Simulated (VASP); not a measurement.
# Yb2Be2SiS2 (I4/mmm) in VASP: single point with PBE

Aim: the single point of Yb2Be2SiS2 with PBE.

Everything below comes from runs of VASP 6.6.1. Logs are shortened: lines on timing, memory, paths and dates and some standing lists are left out, and cuts for length are marked.

## (1) The cell of the first run

Symmetry: I4/mmm, No. 139, tetragonal system. Conventional cell: a = 4.043 Å, b = 4.043 Å, c = 18.143 Å, α = 90.00°, β = 90.00°, γ = 90.00°. Within 3.8 Å of Yb (site symmetry 4mm) lie 5 S at 2.76 to 2.86 Å and 1 Si at 3.11 Å and 4 Be at 3.71 Å. Be (site symmetry mmm) has 2 Si at 2.02 Å within 2.7 Å. Si (site symmetry 4/mmm) has 4 Be at 2.02 Å within 2.7 Å. S (site symmetry 4mm) has 5 Yb at 2.76 to 2.86 Å within 3.6 Å.

## (2) Single point, PBE, collinear spin, ferromagnetic start

INCAR

```
SYSTEM = Yb2Be2SiS2
PREC = Accurate ; ENCUT = 520
EDIFF = 1E-6 ; ISMEAR = 0
SIGMA = 0.15 ; LREAL = .False.
LASPH = .True. ; NELM = 150
ALGO = Normal ; ISIF = 2
LWAVE = .False. ; LCHARG = .True.
ISPIN = 2 ; MAGMOM = 1 1 0 0 0 0 0
LORBIT = 11 ; LMAXMIX = 6
GGA = PE ; LELF = .True.
LVHAR = .True. ; NBANDS = 47
```

KPOINTS

```
regular mesh
0
Gamma
  4 4 4
  0 0 0
```

POSCAR

```
Yb2Be2SiS2
1.0
   -2.0214688229      2.0214688229      9.0715976503
    2.0214688229     -2.0214688229      9.0715976503
    2.0214688229      2.0214688229     -9.0715976503
Yb Be Si S
2 2 1 2
Direct
    0.8283524372      0.8283524372      0.0000000000
    0.1716475628      0.1716475628      0.0000000000
    0.5000000000      0.0000000000      0.5000000000
    0.0000000000      0.5000000000      0.5000000000
    0.0000000000      0.0000000000      0.0000000000
    0.3238602406      0.3238602406      0.0000000000
    0.6761397594      0.6761397594      0.0000000000
```

Potentials or basis: VASP PAW PBE potentials, release 64 (Yb, Be, Si, S).

Run with:

```
> cat potpaw_PBE.64/Yb/POTCAR potpaw_PBE.64/Be/POTCAR potpaw_PBE.64/Si/POTCAR potpaw_PBE.64/S/POTCAR > POTCAR
> mpirun -np 1 vasp_std > vasp.out
```

OUTCAR:

```text
SYSTEM = Yb2Be2SiS2
   PREC = Accurate
   ENCUT = 520
   EDIFF = 1E-6
   ISMEAR = 0
   LREAL = .False.
   LASPH = .True.
   NELM = 150
   ISIF = 2
   ISPIN = 2
   LORBIT = 11
   GGA = PE

 ion  position               nearest neighbor table
   1  0.828  0.828  0.000-   7 2.76   6 2.86   6 2.86   6 2.86   6 2.86   5 3.11
   2  0.172  0.172  0.000-   6 2.76   7 2.86   7 2.86   7 2.86   7 2.86   5 3.11
   3  0.500  0.000  0.500-   5 2.02   5 2.02
   4  0.000  0.500  0.500-   5 2.02   5 2.02
   5  0.000  0.000  0.000-   3 2.02   4 2.02   4 2.02   3 2.02   1 3.11   2 3.11
   6  0.324  0.324  0.000-   2 2.76   1 2.86   1 2.86   1 2.86   1 2.86
   7  0.676  0.676  0.000-   1 2.76   2 2.86   2 2.86   2 2.86   2 2.86

  LATTYP: Found a body centered tetragonal cell.
 ALAT       =     4.0429376458
 C/A-ratio  =     4.4876267927

  Lattice vectors:

 A1 = (  -2.0214688229,   2.0214688229,   9.0715976503)
 A2 = (   2.0214688229,  -2.0214688229,   9.0715976503)
 A3 = (   2.0214688229,   2.0214688229,  -9.0715976503)

Analysis of symmetry for initial positions (statically):
=====================================================================
 Subroutine PRICEL returns:
 Original cell was already a primitive cell.

 Routine SETGRP: Setting up the symmetry group for a
 body centered tetragonal supercell.

 Subroutine GETGRP returns: Found 16 space group operations
 (whereof 16 operations were pure point group operations)
 out of a pool of 16 trial point group operations.

The static configuration has the point symmetry D_4h.

Analysis of symmetry for dynamics (positions and initial velocities):
=====================================================================
 Subroutine PRICEL returns:
 Original cell was already a primitive cell.

 Routine SETGRP: Setting up the symmetry group for a
 body centered tetragonal supercell.

 Subroutine GETGRP returns: Found 16 space group operations
 (whereof 16 operations were pure point group operations)
 out of a pool of 16 trial point group operations.

The dynamic configuration has the point symmetry D_4h.

Analysis of structural, dynamic, and magnetic symmetry:
=====================================================================
 Subroutine PRICEL returns:
 Original cell was already a primitive cell.

 Routine SETGRP: Setting up the symmetry group for a
 body centered tetragonal supercell.

 Subroutine GETGRP returns: Found 16 space group operations
 (whereof 16 operations were pure point group operations)
 out of a pool of 16 trial point group operations.

The overall configuration has the point symmetry D_4h.

 Subroutine INISYM returns: Found 16 space group operations
 (whereof 16 operations are pure point group operations),
 and found     1 'primitive' translations

----------------------------------------------------------------------------------------

                                     Primitive cell

  volume of cell :     148.2784

  direct lattice vectors                    reciprocal lattice vectors
    -2.021468823  2.021468823  9.071597650     0.000000000  0.247344898  0.055117083
     2.021468823 -2.021468823  9.071597650     0.247344898  0.000000000  0.055117083
     2.021468823  2.021468823 -9.071597650     0.247344898  0.247344898  0.000000000

  length of vectors
     9.511390873  9.511390873  9.511390873     0.253411506  0.253411506  0.349798509

  position of ions in fractional coordinates (direct lattice)
     0.828352437  0.828352437  0.000000000
     0.171647563  0.171647563  0.000000000
     0.500000000  0.000000000  0.500000000
     0.000000000  0.500000000  0.500000000
     0.000000000  0.000000000  0.000000000
[... 50 lines left out ...]
  0.500000  0.500000  0.250000      4.000000
 -0.250000  0.500000  0.250000      8.000000
 -0.250000 -0.250000  0.250000      2.000000
  0.500000  0.500000  0.500000      1.000000
   k-points           NKPTS =     13   k-points in BZ     NKDIM =     13   number of bands    NBANDS=     47
   number of dos      NEDOS =    301   number of ions     NIONS =      7
   total plane-waves  NPLWV = 373248
   dimension x,y,z NGX =    72 NGY =   72 NGZ =   72
   dimension x,y,z NGXF=   144 NGYF=  144 NGZF=  144
   ions per type =               2   2   1   2
   NGX,Y,Z   is equivalent  to a cutoff of  12.58, 12.58, 12.58 a.u.
   NGXF,Y,Z  is equivalent  to a cutoff of  25.17, 25.17, 25.17 a.u.
 SYSTEM =  Yb2Be2SiS2
   PREC   = accura    normal or accurate (medium, high low for compatibility)
   ISTART =      0    job   : 0-new  1-cont  2-samecut
   ICHARG =      2    charge: 1-file 2-atom 10-const
   ISPIN  =      2    spin polarized calculation?
   LNONCOLLINEAR =      F non collinear calculations
   LSORBIT =      F    spin-orbit coupling
   LASPH  =      T    aspherical Exc in radial PAW
   ENCUT  =  520.0 eV  38.22 Ry    6.18 a.u.  17.68 17.68 17.68*2*pi/ulx,y,z
   NELM   =    150;   NELMIN=  2; NELMDL= -5     # of ELM steps
   EDIFF  = 0.1E-05   stopping-criterion for ELM
   LREAL  =      F    real-space projection
   EDIFFG = 0.1E-04   stopping-criterion for IOM
   NSW    =      0    number of steps for IOM
   IBRION =     -1    ionic relax: 0-MD 1-quasi-New 2-CG
   NFREE  =      0    steps in history (QN), initial steepest desc. (CG)
   ISIF   =      2    stress and relaxation
   ISYM   =      2    0-nonsym 1-usesym 2-fastsym
   POTIM  = 0.5000    time-step for ionic-motion
   TEBEG  =    0.0;   TEEND  =   0.0 temperature during run
   PSTRESS=    0.0 pullay stress
   NELECT =      68.0000    total number of electrons
   NUPDOWN=      -1.0000    fix difference up-down
   EMIN   =  10.00;   EMAX   =-10.00  energy-range for DOS
   EFERMI =   0.00;   METHOD = LEGACY
   ISMEAR =     0;   SIGMA  =   0.15  broadening in eV -4-tet -1-fermi 0-gaus
   EFERMI_NEDOS =   21; number of points for ismear=-14 and -15
   IALGO  =     38    algorithm
   IMIX   =      4    mixing-type and parameters
     AMIX     =   0.40;   BMIX     =  1.00
     AMIX_MAG =   1.60;   BMIX_MAG =  1.00
  volume/ion in A,a.u.               =      21.18       142.95
  Fermi-wavevector in a.u.,A,eV,Ry     =   1.262463  2.385708 21.685125  1.593812
  Thomas-Fermi vector in A             =   2.395869
   LORBIT       =     11    0 simple, 1 ext, 2 COOP (PROOUT), +10 PAW based schemes
   GGA     = PE    functional components
   LHFCALC =     F    Hartree Fock is set to
   AEXX    =    0.0000 exact exchange contribution
   IVDW    =     0    specifies the selected vdW correction
   LEPSILON=     F    determine dielectric tensor
   LRPA    =     F    only Hartree local field effects (RPA)
 spin polarized calculation
 Gauss-broadening in eV      SIGMA  =   0.15
  energy-cutoff  :      520.00
  volume of cell :      148.28
 maximum number of plane-waves:      4033
 NGX is ok and might be reduce to    72

 number of electron      67.9999990 magnetization       0.0103517

 number of electron      67.9999990 magnetization      -0.0262413

 Free energy of the ion-electron system (eV)
  ---------------------------------------------------
  ext. energy  EPLUGINS =         0.00000000
  ---------------------------------------------------
  free energy    TOTEN  =       -33.39606563 eV

  energy without entropy =      -33.28385222  energy(sigma->0) =      -33.33995892

 E-fermi :   3.4286     XC(G=0):  -9.5354

 val. band max:        3.4243176758   @ k =   0.0000   0.0000   0.0000
 cond. band min:       3.4408181352   @ k =   0.0000   0.0000   0.0000
 fundamental gap:      0.0165004594
 Fermi energy:         3.4285861505

 spin component 1

 k-point     1 :       0.0000    0.0000    0.0000
  band No.  band energies     occupation
      1     -48.0666      1.00000
      2     -48.0631      1.00000
      3     -20.4442      1.00000
      4     -20.3725      1.00000
      5     -20.3725      1.00000
      6     -20.3621      1.00000
[... 626 lines left out ...]
     45       8.0529      0.00000
     46       8.0529      0.00000
 Fermi energy:         3.4285861505

 spin component 2

 k-point     1 :       0.0000    0.0000    0.0000
  band No.  band energies     occupation
      1     -48.0686      1.00000
      2     -48.0651      1.00000
      3     -20.4456      1.00000
      4     -20.3740      1.00000
      5     -20.3740      1.00000
      6     -20.3635      1.00000
[... 626 lines left out ...]
     45       8.0517      0.00000
     46       8.0517      0.00000
 [bands above 46 left out]

------------------------ aborting loop because EDIFF is reached ----------------------------------------

  FORCE on cell =-STRESS in cart. coord.  units (eV):
  Direction    XX          YY          ZZ          XY          YZ          ZX
  --------------------------------------------------------------------------------------
  -------------------------------------------------------------------------------------
  Total       -0.6298403     -0.6298403     -0.5973607      0.0000000      0.0000000      0.0000000
  in kB       -6.8055490     -6.8055490     -6.4546008      0.0000000      0.0000000      0.0000000
  external PRESSURE =      -6.6885663 kB  Pullay stress =       0.0000000 kB

 VOLUME and BASIS-vectors are now :
 -----------------------------------------------------------------------------
  energy-cutoff  :      520.00
  volume of cell :      148.28
      direct lattice vectors                 reciprocal lattice vectors
    -2.021468823  2.021468823  9.071597650     0.000000000  0.247344898  0.055117083
     2.021468823 -2.021468823  9.071597650     0.247344898  0.000000000  0.055117083
     2.021468823  2.021468823 -9.071597650     0.247344898  0.247344898  0.000000000

 POSITION                                       TOTAL-FORCE (eV/Angst)
 -----------------------------------------------------------------------------------
      0.00000      0.00000     15.02896         0.000000      0.000000      0.049697
      0.00000      0.00000      3.11424         0.000000      0.000000     -0.049697
      0.00000      2.02147      0.00000        -0.000000     -0.000000      0.000000
      2.02147      0.00000      0.00000        -0.000000     -0.000000      0.000000
      0.00000      0.00000      0.00000        -0.000000     -0.000000      0.000000
      0.00000      0.00000      5.87586         0.000000      0.000000     -0.030137
      0.00000      0.00000     12.26734        -0.000000     -0.000000      0.030137
 -----------------------------------------------------------------------------------
    total drift:                                0.000000      0.000000     -0.000000

  FREE ENERGIE OF THE ION-ELECTRON SYSTEM (eV)
  ---------------------------------------------------
  free  energy   TOTEN  =       -33.3960656250 eV

  energy  without entropy=      -33.2838522237  energy(sigma->0) =      -33.33995892

 total charge

# of ion       s       p       d       f       tot
--------------------------------------------------
    1        2.110   6.025   0.341  13.568  22.043
    2        2.110   6.025   0.341  13.568  22.043
    3        0.428   0.561   0.000   0.000   0.989
    4        0.428   0.561   0.000   0.000   0.989
    5        0.756   1.160   0.000   0.000   1.916
    6        1.318   2.438   0.000   0.000   3.756
    7        1.318   2.438   0.000   0.000   3.756
--------------------------------------------------
tot          8.468  19.207   0.683  27.135  55.493

 magnetization (x)

# of ion       s       p       d       f       tot
--------------------------------------------------
    1       -0.000   0.000  -0.000  -0.008  -0.008
    2       -0.000   0.000  -0.000  -0.008  -0.008
    3       -0.000  -0.002   0.000   0.000  -0.002
    4       -0.000  -0.002   0.000   0.000  -0.002
    5        0.000   0.000   0.000   0.000   0.000
    6       -0.000  -0.000   0.000   0.000  -0.000
    7       -0.000  -0.000   0.000   0.000  -0.000
--------------------------------------------------
tot         -0.000  -0.004  -0.000  -0.016  -0.021
```

Run time: 30 min. Hardware: 1 thread of Intel Xeon 6975P-C (Granite Rapids), shared host; peak memory 1.1 GiB.

Results:

```
Free energy                                           : -33.3961 eV
Pressure                                              : -0.7 GPa
Largest force                                         : 0.050 eV/Å
Band gap on the k mesh                                : zero (filled and empty bands overlap)
Net moment                                            : -0.03 μB per cell
Valence electrons inside the program's atomic spheres : Yb 22.04; Be 0.99; Si 1.92; S 3.76
```

Forces on the atoms (eV/Å):
```
Yb   0.000  0.000  0.050
Yb   0.000  0.000 -0.050
Be   0.000  0.000  0.000
Be   0.000  0.000  0.000
Si   0.000  0.000  0.000
S    0.000  0.000 -0.030
S    0.000  0.000  0.030
```

Caveat: the k points lie up to 0.40 Å⁻¹ apart; spin-orbit coupling is left out, which moves the levels of the heavy elements. With open d or f shells a metallic result of PBE can be an artefact of self-interaction; +U or a hybrid may open a gap.
